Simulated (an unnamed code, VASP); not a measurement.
One calculation of NiSeO, two programs

```
Ni O Se
1.0
     3.14206    0.00000    0.00000
    -1.57103    2.72111    0.00000
     0.00000    0.00000   28.91779
Ni O Se
1 1 1
Direct
  0.00000 0.00000 0.31737
  0.33333 0.66667 0.34655
  0.66667 0.33333 0.26976
```

Alike in both runs: task single point; functional LDA; k mesh 12 × 12 × 1; occupations fermi-dirac, width 0.02 eV; no spin polarisation.

|  | VASP | unnamed code |
| --- | --- | --- |
| version | VASP 6.6.1 | unnamed code |
| potentials or method | VASP PAW LDA potentials, release 64 (Ni, O, Se) | plane waves, PAW |
| plane-wave cutoff (eV) | 520 | 420 |
| valence electrons in the cell | 22 | 40 |

```tsv
	VASP	unnamed code	unnamed code less VASP
rms of the force components (eV/Å)	0.271	0.267	-0.0038
```

LDA's correlation is that of Perdew and Zunger in VASP and of Perdew and Wang (1992) in the unnamed code. Atom by atom the forces differ by 0.042 eV/Å (rms over components). VASP's potentials hold 22 valence electrons a cell and the unnamed code's 40, so a difference there can come from the potentials and not from the codes.

How long it took:

- unnamed code: 7.9 s of wall time on 4 threads of an Arm Neoverse N1, started by `dft run input.yaml --threads 4 --pin off --max-ram 5529MiB --backend cpu --events-out ev --progress --plain --runs-dir out`.

Each run was timed once on a host shared with other jobs, which can slow it. A time includes anything else that the run computed. The unnamed code was a development build.
